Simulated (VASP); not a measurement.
# GeS (Pnma) in VASP: further runs

Runs on GeS. Level: PBE. Tasks: single point.

All numbers are computed with VASP 6.6.1; they aren't measurements. Logs are shortened: lines on timing, memory, paths and dates and some standing lists are left out, and cuts for length are marked.

## Step 1: The cell of the first run

The structure is orthorhombic, space group Pnma (No. 62). Conventional cell: a = 10.400 Å, b = 3.617 Å, c = 4.268 Å, α = 90.00°, β = 90.00°, γ = 90.00°. Within 3.3 Å of Ge (site symmetry m) lie 6 S at 2.44 to 3.23 Å and 2 Ge at 3.26 Å. Within 3.3 Å of S (site symmetry m) lie 6 Ge at 2.44 to 3.23 Å.

## Step 2: Single point, PBE (20.07 Å³/atom)

INCAR reads:

```
SYSTEM = GeS
  PREC = Accurate
  ENCUT = 500
  EDIFF = 1E-6
  ISMEAR = -1
  SIGMA = 0.02
  LREAL = .False.
  LASPH = .True.
  NELM = 120
  ALGO = Normal
  ISIF = 2
  LWAVE = .False.
  LCHARG = .False.
  GGA = PE
  NBANDS = 50
  GGA_COMPAT = .False.
```

KPOINTS reads:

```
regular mesh
0
Gamma
  5 12 10
  0 0 0
```

POSCAR reads:

```
GeS
1.0
   10.3997294263      0.0000000000      0.0000000000
    0.0000000000      3.6165630221      0.0000000000
    0.0000000000      0.0000000000      4.2681602049
Ge S
4 4
Direct
    0.6195872299      0.2500000000      0.3722605233
    0.8804127701      0.7500000000      0.8722605233
    0.1195872299      0.2500000000      0.1277394767
    0.3804127701      0.7500000000      0.6277394767
    0.8512626054      0.2500000000      0.4945820148
    0.6487373946      0.7500000000     -0.0054179852
    0.3512626054      0.2500000000      1.0054179852
    0.1487373946      0.7500000000      0.5054179852
```

Potentials or basis: VASP PAW PBE potentials, release 64 (Ge_d, S).

Launch:

```
$ cat potpaw_PBE.64/Ge_d/POTCAR potpaw_PBE.64/S/POTCAR > POTCAR
$ mpirun -np 1 vasp_std > vasp.out
```

OUTCAR:

```text
SYSTEM = GeS
   PREC = Accurate
   ENCUT = 500
   EDIFF = 1E-6
   ISMEAR = -1
   LREAL = .False.
   LASPH = .True.
   NELM = 120
   ISIF = 2
   GGA = PE

 ion  position               nearest neighbor table
   1  0.620  0.250  0.372-   6 2.44   6 2.44   5 2.47
   2  0.880  0.750  0.872-   5 2.44   5 2.44   6 2.47
   3  0.120  0.250  0.128-   8 2.44   8 2.44   7 2.47
   4  0.380  0.750  0.628-   7 2.44   7 2.44   8 2.47
   5  0.851  0.250  0.495-   2 2.44   2 2.44   1 2.47
   6  0.649  0.750  0.995-   1 2.44   1 2.44   2 2.47
   7  0.351  0.250  0.005-   4 2.44   4 2.44   3 2.47
   8  0.149  0.750  0.505-   3 2.44   3 2.44   4 2.47

  LATTYP: Found a simple orthorhombic cell.
 ALAT       =     3.6165630221
 B/A-ratio  =     1.1801702829
 C/A-ratio  =     2.8755836309

  Lattice vectors:

 A1 = (   0.0000000000,   3.6165630221,   0.0000000000)
 A2 = (   0.0000000000,   0.0000000000,   4.2681602049)
 A3 = (  10.3997294263,   0.0000000000,   0.0000000000)

Analysis of symmetry for initial positions (statically):
=====================================================================
 Subroutine PRICEL returns:
 Original cell was already a primitive cell.

 Routine SETGRP: Setting up the symmetry group for a
 simple orthorhombic supercell.

 Subroutine GETGRP returns: Found  8 space group operations
 (whereof  2 operations were pure point group operations)
 out of a pool of  8 trial point group operations.

The static configuration has the point symmetry S_2 .
 The point group associated with its full space group is D_2h.

Analysis of symmetry for dynamics (positions and initial velocities):
=====================================================================
 Subroutine PRICEL returns:
 Original cell was already a primitive cell.

 Routine SETGRP: Setting up the symmetry group for a
 simple orthorhombic supercell.

 Subroutine GETGRP returns: Found  8 space group operations
 (whereof  2 operations were pure point group operations)
 out of a pool of  8 trial point group operations.

The dynamic configuration has the point symmetry S_2 .
 The point group associated with its full space group is D_2h.

 Subroutine INISYM returns: Found  8 space group operations
 (whereof  2 operations are pure point group operations),
 and found     1 'primitive' translations

[... 107 lines left out ...]
   LREAL  =      F    real-space projection
   EDIFFG = 0.1E-04   stopping-criterion for IOM
   NSW    =      0    number of steps for IOM
   IBRION =     -1    ionic relax: 0-MD 1-quasi-New 2-CG
   NFREE  =      0    steps in history (QN), initial steepest desc. (CG)
   ISIF   =      2    stress and relaxation
   ISYM   =      2    0-nonsym 1-usesym 2-fastsym
   POTIM  = 0.5000    time-step for ionic-motion
   TEBEG  =    0.0;   TEEND  =   0.0 temperature during run
   PSTRESS=    0.0 pullay stress
   NELECT =      80.0000    total number of electrons
   NUPDOWN=      -1.0000    fix difference up-down
   EMIN   =  10.00;   EMAX   =-10.00  energy-range for DOS
   EFERMI =   0.00;   METHOD = LEGACY
   ISMEAR =    -1;   SIGMA  =   0.02  broadening in eV -4-tet -1-fermi 0-gaus
   EFERMI_NEDOS =   21; number of points for ismear=-14 and -15
   IALGO  =     38    algorithm
   IMIX   =      4    mixing-type and parameters
     AMIX     =   0.40;   BMIX     =  1.00
     AMIX_MAG =   1.60;   BMIX_MAG =  1.00
  volume/ion in A,a.u.               =      20.07       135.41
  Fermi-wavevector in a.u.,A,eV,Ry     =   1.297932  2.452736 22.920744  1.684627
  Thomas-Fermi vector in A             =   2.429293
   LORBIT       =      0    0 simple, 1 ext, 2 COOP (PROOUT), +10 PAW based schemes
   GGA     = PE    functional components
   LHFCALC =     F    Hartree Fock is set to
   AEXX    =    0.0000 exact exchange contribution
   IVDW    =     0    specifies the selected vdW correction
   LEPSILON=     F    determine dielectric tensor
   LRPA    =     F    only Hartree local field effects (RPA)
 non-spin polarized calculation
  energy-cutoff  :      500.00
  volume of cell :      160.53
 maximum number of plane-waves:      4106
 NGX is ok and might be reduce to    80

 number of electron      80.0000040 magnetization

 Free energy of the ion-electron system (eV)
  ---------------------------------------------------
  ext. energy  EPLUGINS =         0.00000000
  ---------------------------------------------------
  free energy    TOTEN  =       -36.54196280 eV

  energy without entropy =      -36.54196280  energy(sigma->0) =      -36.54196280

 E-fermi :   5.7669     XC(G=0): -10.2463

 val. band max:        5.3072493323   @ k =   0.0000   0.0000   0.3000
 cond. band min:       6.2455705882   @ k =   0.0000   0.0000   0.0000
 fundamental gap:      0.9383212558
 Fermi energy:         5.7669226530

 k-point     1 :       0.0000    0.0000    0.0000
  band No.  band energies     occupation
      1     -19.1968      2.00000
      2     -19.1919      2.00000
      3     -19.1889      2.00000
      4     -19.1855      2.00000
      5     -19.1830      2.00000
      6     -19.1812      2.00000
[... 1261 lines left out ...]
     49      10.5697      0.00000
     50      10.8203      0.00000

 [... further k-points ...]

------------------------ aborting loop because EDIFF is reached ----------------------------------------

  FORCE on cell =-STRESS in cart. coord.  units (eV):
  Direction    XX          YY          ZZ          XY          YZ          ZX
  --------------------------------------------------------------------------------------
  -------------------------------------------------------------------------------------
  Total        2.1468306      3.3293064      2.3881267      0.0000000      0.0000000      0.0000000
  in kB       21.4264175     33.2281036     23.8346710      0.0000000      0.0000000      0.0000000
  external PRESSURE =      26.1630640 kB  Pullay stress =       0.0000000 kB

 VOLUME and BASIS-vectors are now :
 -----------------------------------------------------------------------------
  energy-cutoff  :      500.00
  volume of cell :      160.53
      direct lattice vectors                 reciprocal lattice vectors
    10.399729426  0.000000000  0.000000000     0.096156348  0.000000000  0.000000000
     0.000000000  3.616563022  0.000000000     0.000000000  0.276505620  0.000000000
     0.000000000  0.000000000  4.268160205     0.000000000  0.000000000  0.234292986

 POSITION                                       TOTAL-FORCE (eV/Angst)
 -----------------------------------------------------------------------------------
      6.44354      0.90414      1.58887         0.001904     -0.000000      0.009761
      9.15605      2.71242      3.72295        -0.001904      0.000000      0.009761
      1.24367      0.90414      0.54521         0.001904     -0.000000     -0.009761
      3.95619      2.71242      2.67929        -0.001904      0.000000     -0.009761
      8.85290      0.90414      2.11096        -0.009435     -0.000000     -0.008945
      6.74669      2.71242      4.24504         0.009435      0.000000     -0.008945
      3.65304      0.90414      0.02312        -0.009435      0.000000      0.008945
      1.54683      2.71242      2.15720         0.009435      0.000000      0.008945
 -----------------------------------------------------------------------------------
    total drift:                               -0.000000      0.000000     -0.000000

  FREE ENERGIE OF THE ION-ELECTRON SYSTEM (eV)
  ---------------------------------------------------
  free  energy   TOTEN  =       -36.5419628039 eV

  energy  without entropy=      -36.5419628039  energy(sigma->0) =      -36.54196280
```

stdout:

```text
POSCAR found type information on POSCAR GeS
 POSCAR found :  2 types and       8 ions
 scaLAPACK will be used
 LDA part: xc-table for (Slater+PW92), standard interpolation
 POSCAR, INCAR and KPOINTS ok, starting setup
 FFT: planning ... GRIDC
 FFT: planning ... GRID_SOFT
 FFT: planning ... GRID
 WAVECAR not read
 entering main loop
```

It took 15 min on 1 thread of AMD EPYC 9755, shared host; peak memory 0.71 GiB.

What came out:

```yaml
Free_energy: -36.5420 eV
Pressure: 2.6 GPa
Largest_force: 0.013 eV/Å
Band_gap_on_the_k_mesh: 0.94 eV (least direct gap 1.06 eV)
```

Forces in eV/Å, atoms in the order of the input:
```
Ge   0.002  0.000  0.010
Ge  -0.002  0.000  0.010
Ge   0.002  0.000 -0.010
Ge  -0.002  0.000 -0.010
S   -0.009  0.000 -0.009
S    0.009  0.000 -0.009
S   -0.009  0.000  0.009
S    0.009  0.000  0.009
```

A k mesh can miss the band edges.

## Step 3: Single point, PBE (z stretched by +1 %, then relaxed in part)

INCAR reads:

```
ALGO = Normal
EDIFF = 1E-6
ENCUT = 500
GGA = PE
GGA_COMPAT = False
ISIF = 2
ISMEAR = -1
LASPH = True
LCHARG = False
LREAL = False
LWAVE = False
NBANDS = 50
NELM = 120
PREC = Accurate
SIGMA = 0.02
```

KPOINTS reads:

```
k-points
0
Gamma
  5 12 10
```

POSCAR reads:

```
GeS
1.0
   10.4700000000      0.0000000000      0.0000000000
    0.0000000000      3.6410000000      0.0000000000
    0.0000000000      0.0000000000      4.3399700000
Ge S
4 4
Direct
    0.6212428036      0.2500000000      0.3691943145
    0.8787571964      0.7500000000      0.8691943145
    0.1212428036      0.2500000000      0.1308056855
    0.3787571964      0.7500000000      0.6308056855
    0.8502586532      0.2500000000      0.4974139335
    0.6497413468      0.7500000000     -0.0025860665
    0.3502586532      0.2500000000      1.0025860665
    0.1497413468      0.7500000000      0.5025860665
```

Potentials or basis: VASP PAW PBE potentials, release 64 (Ge_d, S).

Launch:

```
$ cat potpaw_PBE.64/Ge_d/POTCAR potpaw_PBE.64/S/POTCAR > POTCAR
$ mpirun -np 1 vasp_std > vasp.out
```

It took 11 min on 1 thread of Oxide Virtual Turin-like, shared host; peak memory 0.71 GiB.

The run converged. Its results:

| Property | Result |
| --- | --- |
| Free energy | -36.6045 eV |
| Pressure | 1.5 GPa |
| Largest force | 0.009 eV/Å |
| Band gap on the k mesh | 1.14 eV (least direct gap 1.19 eV) |

Forces on the atoms (eV/Å):
```
Ge  -0.008  0.000 -0.003
Ge   0.008  0.000 -0.003
Ge  -0.008  0.000  0.003
Ge   0.008  0.000  0.003
S    0.003  0.000  0.005
S   -0.003  0.000  0.005
S    0.003  0.000 -0.005
S   -0.003  0.000 -0.005
```

Stress tensor (GPa, compression positive):
```
1.49 0.00 0.00
0.00 1.77 0.00
0.00 0.00 1.23
```

Levels at points of the mesh, in eV from the valence-band top:
| k point | band 38 | band 39 | band 40 | band 41 | band 42 | band 43 |
| --- | --- | --- | --- | --- | --- | --- |
| (0.00, 0.00, 0.00) | -0.92 | -0.83 | -0.05 | 1.14 | 2.65 | 2.87 |
| (0.00, 0.50, 0.00) | -1.49 | -1.12 | -1.12 | 1.47 | 1.47 | 1.48 |
| (0.00, 0.00, 0.50) | -0.95 | -0.20 | -0.20 | 1.72 | 1.72 | 2.55 |
| (0.00, 0.50, 0.50) | -2.21 | -1.36 | -1.36 | 3.11 | 3.11 | 3.29 |

Caveat: the cell differs from its parent crystal (z stretched by +1 %, then relaxed in part). A k mesh can miss the band edges.
